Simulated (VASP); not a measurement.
# Sc3Al in VASP: a series of runs

Runs on Sc3Al. Level: r2SCAN. Tasks: single point.

Program: VASP 6.6.1. These are calculated values, not measurements. Logs are shortened: lines on timing, memory, paths and dates and some standing lists are left out, and cuts for length are marked.

## 1. The cell of the first run

Symmetry: P4/mmm, No. 123, tetragonal system. Conventional cell: a = 4.515 Å, b = 4.515 Å, c = 4.353 Å, α = 90.00°, β = 90.00°, γ = 90.00°. Sc (site symmetry mmm) has 8 Sc at 3.14 to 3.19 Å and 4 Al at 3.14 Å within 4.1 Å. Sc (site symmetry 4/mmm) has 8 Sc at 3.14 Å and 4 Al at 3.19 Å within 4.1 Å. Al (site symmetry 4/mmm) has 12 Sc at 3.14 to 3.19 Å within 4.1 Å.

## 2. Single point, r2SCAN (biaxial strain in the a-b plane: +2.0 %, then relaxed in part)

POSCAR

```
Sc3Al
1.0
    4.5154424296      0.0000000000      0.0000000000
    0.0000000000      4.5154424296      0.0000000000
    0.0000000000      0.0000000000      4.3530580187
Sc Al
3 1
Direct
    0.5000000000      0.0000000000      0.5000000000
    0.0000000000      0.5000000000      0.5000000000
    0.5000000000      0.5000000000      0.0000000000
    0.0000000000      0.0000000000      0.0000000000
```

INCAR.step1

```
PREC = Accurate ; ENCUT = 520
ISMEAR = 0 ; SIGMA = 0.1
LREAL = False ; LASPH = True
NELM = 100 ; NBANDS = 26
GGA = PE ; ALGO = Normal
EDIFF = 1E-4 ; LWAVE = True
LCHARG = False
```

INCAR.step2

```
PREC = Accurate ; ENCUT = 520
EDIFF = 1E-6 ; ISMEAR = 0
SIGMA = 0.1 ; LREAL = False
LASPH = True ; NELM = 100
ALGO = Normal ; ISIF = 2
LWAVE = False ; LCHARG = True
METAGGA = R2SCAN ; LMIXTAU = True
LELF = True ; LVHAR = True
NBANDS = 26 ; ISTART = 1
```

KPOINTS

```
regular mesh
0
Gamma
  12 12 12
```

Potentials or basis: VASP PAW PBE potentials, release 64 (Sc_sv, Al).

Launch:

```sh
> cat potpaw_PBE.64/Sc_sv/POTCAR potpaw_PBE.64/Al/POTCAR > POTCAR
> cp INCAR.step1 INCAR
> mpirun -np 1 vasp_std > vasp.out
> cp INCAR.step2 INCAR
> mpirun -np 1 vasp_std > vasp.out
```

OUTCAR:

```text
PREC = Accurate
   ENCUT = 520
   EDIFF = 1E-6
   ISMEAR = 0
   LREAL = False
   LASPH = True
   NELM = 100
   ISIF = 2
   METAGGA = R2SCAN
   ISTART = 1

 ion  position               nearest neighbor table
   1  0.500  0.000  0.500-   3 3.14   4 3.14   3 3.14   4 3.14   3 3.14   3 3.14   4 3.14   4 3.14
                             2 3.19   2 3.19   2 3.19   2 3.19
   2  0.000  0.500  0.500-   3 3.14   4 3.14   3 3.14   4 3.14   4 3.14   4 3.14   3 3.14   3 3.14
                             1 3.19   1 3.19   1 3.19   1 3.19
   3  0.500  0.500  0.000-   1 3.14   2 3.14   1 3.14   2 3.14   1 3.14   1 3.14   2 3.14   2 3.14
                             4 3.19   4 3.19   4 3.19   4 3.19
   4  0.000  0.000  0.000-   1 3.14   2 3.14   1 3.14   2 3.14   2 3.14   2 3.14   1 3.14   1 3.14
                             3 3.19   3 3.19   3 3.19   3 3.19

  LATTYP: Found a simple tetragonal cell.
 ALAT       =     4.5154424296
 C/A-ratio  =     0.9640379844

  Lattice vectors:

 A1 = (   4.5154424296,   0.0000000000,   0.0000000000)
 A2 = (   0.0000000000,   4.5154424296,   0.0000000000)
 A3 = (   0.0000000000,   0.0000000000,   4.3530580187)

Analysis of symmetry for initial positions (statically):
=====================================================================
 Subroutine PRICEL returns:
 Original cell was already a primitive cell.

 Routine SETGRP: Setting up the symmetry group for a
 simple tetragonal supercell.

 Subroutine GETGRP returns: Found 16 space group operations
 (whereof 16 operations were pure point group operations)
 out of a pool of 16 trial point group operations.

The static configuration has the point symmetry D_4h.

Analysis of symmetry for dynamics (positions and initial velocities):
=====================================================================
 Subroutine PRICEL returns:
 Original cell was already a primitive cell.

 Routine SETGRP: Setting up the symmetry group for a
 simple tetragonal supercell.

 Subroutine GETGRP returns: Found 16 space group operations
 (whereof 16 operations were pure point group operations)
 out of a pool of 16 trial point group operations.

The dynamic configuration has the point symmetry D_4h.

 Subroutine INISYM returns: Found 16 space group operations
 (whereof 16 operations are pure point group operations),
 and found     1 'primitive' translations

[... 98 lines left out ...]
   EDIFF  = 0.1E-05   stopping-criterion for ELM
   LREAL  =      F    real-space projection
   EDIFFG = 0.1E-04   stopping-criterion for IOM
   NSW    =      0    number of steps for IOM
   IBRION =     -1    ionic relax: 0-MD 1-quasi-New 2-CG
   NFREE  =      0    steps in history (QN), initial steepest desc. (CG)
   ISIF   =      2    stress and relaxation
   ISYM   =      2    0-nonsym 1-usesym 2-fastsym
   POTIM  = 0.5000    time-step for ionic-motion
   TEBEG  =    0.0;   TEEND  =   0.0 temperature during run
   PSTRESS=    0.0 pullay stress
   NELECT =      36.0000    total number of electrons
   NUPDOWN=      -1.0000    fix difference up-down
   EMIN   =  10.00;   EMAX   =-10.00  energy-range for DOS
   EFERMI =   0.00;   METHOD = LEGACY
   ISMEAR =     0;   SIGMA  =   0.10  broadening in eV -4-tet -1-fermi 0-gaus
   EFERMI_NEDOS =   21; number of points for ismear=-14 and -15
   IALGO  =     38    algorithm
   IMIX   =      4    mixing-type and parameters
     AMIX     =   0.40;   BMIX     =  1.00
     AMIX_MAG =   1.60;   BMIX_MAG =  1.00
  volume/ion in A,a.u.               =      22.19       149.74
  Fermi-wavevector in a.u.,A,eV,Ry     =   1.211836  2.290039 19.980799  1.468547
  Thomas-Fermi vector in A             =   2.347339
   LORBIT       =      0    0 simple, 1 ext, 2 COOP (PROOUT), +10 PAW based schemes
   METAGGA = R2SCAN    functional components
   LHFCALC =     F    Hartree Fock is set to
   AEXX    =    0.0000 exact exchange contribution
   IVDW    =     0    specifies the selected vdW correction
   LEPSILON=     F    determine dielectric tensor
   LRPA    =     F    only Hartree local field effects (RPA)
 non-spin polarized calculation
 Gauss-broadening in eV      SIGMA  =   0.10
  energy-cutoff  :      520.00
  volume of cell :       88.76
 maximum number of plane-waves:      2412
 NGX is ok and might be reduce to    36

 number of electron      36.0000008 magnetization

 Free energy of the ion-electron system (eV)
  ---------------------------------------------------
  ext. energy  EPLUGINS =         0.00000000
  ---------------------------------------------------
  free energy    TOTEN  =       -41.85774928 eV

  energy without entropy =      -41.83208673  energy(sigma->0) =      -41.84491801

 E-fermi :   4.6895     XC(G=0): -10.7221

 val. band max:        4.6774336816   @ k =   0.3333   0.0000   0.0000
 cond. band min:       4.6903420545   @ k =   0.1667   0.1667   0.2500
 fundamental gap:      0.0129083729
 Fermi energy:         4.6895099561

 k-point     1 :       0.0000    0.0000    0.0000
  band No.  band energies     occupation
      1     -47.0017      2.00000
      2     -46.9072      2.00000
      3     -46.9056      2.00000
      4     -24.8267      2.00000
      5     -24.8267      2.00000
      6     -24.8218      2.00000
[... 685 lines left out ...]
     25       7.2262      0.00000
     26       7.3902      0.00000

 [... further k-points ...]

------------------------ aborting loop because EDIFF is reached ----------------------------------------

  FORCE on cell =-STRESS in cart. coord.  units (eV):
  Direction    XX          YY          ZZ          XY          YZ          ZX
  --------------------------------------------------------------------------------------
  -------------------------------------------------------------------------------------
  Total       -1.0807789     -1.0807789      0.0876669      0.0000000     -0.0000000      0.0000000
  in kB      -19.5097800    -19.5097800      1.5825275      0.0000000     -0.0000000      0.0000000
  external PRESSURE =     -12.4790108 kB  Pullay stress =       0.0000000 kB

 VOLUME and BASIS-vectors are now :
 -----------------------------------------------------------------------------
  energy-cutoff  :      520.00
  volume of cell :       88.76
      direct lattice vectors                 reciprocal lattice vectors
     4.515442430  0.000000000  0.000000000     0.221462241  0.000000000  0.000000000
     0.000000000  4.515442430  0.000000000     0.000000000  0.221462241  0.000000000
     0.000000000  0.000000000  4.353058019     0.000000000  0.000000000  0.229723563

 POSITION                                       TOTAL-FORCE (eV/Angst)
 -----------------------------------------------------------------------------------
      2.25772      0.00000      2.17653         0.000000      0.000000      0.000000
      0.00000      2.25772      2.17653         0.000000      0.000000      0.000000
      2.25772      2.25772      0.00000         0.000000      0.000000      0.000000
      0.00000      0.00000      0.00000         0.000000      0.000000      0.000000
 -----------------------------------------------------------------------------------
    total drift:                                0.000000      0.000000      0.000000

  FREE ENERGIE OF THE ION-ELECTRON SYSTEM (eV)
  ---------------------------------------------------
  free  energy   TOTEN  =       -41.8577492790 eV

  energy  without entropy=      -41.8320867343  energy(sigma->0) =      -41.84491801
```

OUTCAR.step1:

```text
PREC = Accurate
   ENCUT = 520
   ISMEAR = 0
   LREAL = False
   LASPH = True
[... 929 lines left out ...]
      2.25772      0.00000      2.17653         0.000000      0.000000      0.000000
      0.00000      2.25772      2.17653         0.000000      0.000000      0.000000
      2.25772      2.25772      0.00000         0.000000      0.000000      0.000000
      0.00000      0.00000      0.00000         0.000000      0.000000      0.000000
 -----------------------------------------------------------------------------------
    total drift:                                0.000000      0.000000      0.000000

  FREE ENERGIE OF THE ION-ELECTRON SYSTEM (eV)
  ---------------------------------------------------
  free  energy   TOTEN  =       -23.4757003021 eV

  energy  without entropy=      -23.4490175396  energy(sigma->0) =      -23.46235892
```

OSZICAR.step1:

```text
N       E                     dE             d eps       ncg     rms          rms(c)
DAV:   1     0.643155295503E+03    0.64316E+03   -0.16056E+04 10248   0.139E+03
DAV:   2     0.136566223972E+02   -0.62950E+03   -0.62019E+03 13520   0.632E+02
DAV:   3    -0.250740051234E+02   -0.38731E+02   -0.37896E+02 16840   0.202E+02
DAV:   4    -0.263332589270E+02   -0.12593E+01   -0.12386E+01 17154   0.355E+01
DAV:   5    -0.263646369245E+02   -0.31378E-01   -0.31312E-01 17216   0.682E+00    0.104E+01
DAV:   6    -0.236250754642E+02    0.27396E+01   -0.10722E+01 15130   0.253E+01    0.291E+00
DAV:   7    -0.235078699362E+02    0.11721E+00   -0.60673E-01 16280   0.653E+00    0.119E+00
DAV:   8    -0.234834437920E+02    0.24426E-01   -0.85218E-02 17284   0.328E+00    0.634E-01
DAV:   9    -0.234764347889E+02    0.70090E-02   -0.37750E-02 16960   0.211E+00    0.267E-01
DAV:  10    -0.234757702019E+02    0.66459E-03   -0.63003E-03 16938   0.795E-01    0.113E-01
DAV:  11    -0.234757003021E+02    0.69900E-04   -0.70514E-04 15184   0.281E-01
   1 F= -.23475700E+02 E0= -.23462359E+02  d E =-.266828E-01
```

Run time: 31 min. Hardware: 1 thread of Intel Xeon 8259CL, shared host; peak memory 0.48 GiB.

What came out:

- Free energy: -41.8577 eV
- Pressure: -1.2 GPa
- Band gap on the k mesh: zero (bands 18 and 19 overlap by 1.77 eV)

Caveat: the cell differs from its parent crystal (biaxial strain in the a-b plane: +2.0 %, then relaxed in part); the PAW data sets were made with another functional, which shifts forces and pressure a little.

## 3. Single point, r2SCAN

This run uses another cell than the first one, of 21.76 Å³/atom.

POSCAR

```
Sc3Al
1.0
    4.4319878233      0.0000000000      0.0000000000
    0.0000000000      4.4319878233      0.0000000000
    0.0000000000      0.0000000000      4.4319878233
Sc Al
3 1
Direct
    0.5000000000      0.0000000000      0.5000000000
    0.0000000000      0.5000000000      0.5000000000
    0.5000000000      0.5000000000      0.0000000000
    0.0000000000      0.0000000000      0.0000000000
```

INCAR.step1

```
PREC = Accurate
ENCUT = 550
ISMEAR = 0
SIGMA = 0.1
LREAL = F
LASPH = T
NELM = 120
NBANDS = 26
GGA = PE
ALGO = Normal
EDIFF = 1E-5
LWAVE = T
LCHARG = F
GGA_COMPAT = F
```

INCAR.step2

```
PREC = Accurate
ENCUT = 550
EDIFF = 1E-6
ISMEAR = 0
SIGMA = 0.1
LREAL = F
LASPH = T
NELM = 120
ALGO = Normal
ISIF = 2
LWAVE = F
LCHARG = F
METAGGA = R2SCAN
LMIXTAU = T
NBANDS = 26
ISTART = 1
GGA_COMPAT = F
```

KPOINTS

```
regular mesh
0
Gamma
  4 4 4
```

Potentials or basis: VASP PAW PBE potentials, release 64 (Sc_sv, Al).

Launch:

```sh
> cat potpaw_PBE.64/Sc_sv/POTCAR potpaw_PBE.64/Al/POTCAR > POTCAR
> cp INCAR.step1 INCAR
> mpirun -np 1 vasp_std > vasp.out
> cp INCAR.step2 INCAR
> mpirun -np 1 vasp_std > vasp.out
```

Run time: 93 s. Hardware: 1 thread of Intel Xeon 8481C, shared host; peak memory 0.22 GiB.

Results (log left out):

```
Free energy            : -41.9031 eV
Pressure               : -0.2 GPa
Band gap on the k mesh : zero (bands 18 and 19 overlap by 1.64 eV)
```

Levels at points of the mesh, in eV from the Fermi level:
```
           k point  band 16  band 17  band 18  band 19  band 20  band 21
(0.00, 0.00, 0.00)    -1.04    -0.39    -0.39    -0.39     0.48     0.48
(0.50, 0.00, 0.00)    -0.91    -0.91     0.17     0.18     0.88     0.88
(0.50, 0.50, 0.00)    -1.78    -1.05     0.23     0.56     0.56     1.16
(0.50, 0.50, 0.50)    -1.54    -1.41    -1.41    -1.41     0.17     1.62
```

Caveat: the PAW data sets were made with another functional, which shifts forces and pressure a little.

The gap in the log of VASP goes by the Fermi energy; the results here count the filled bands.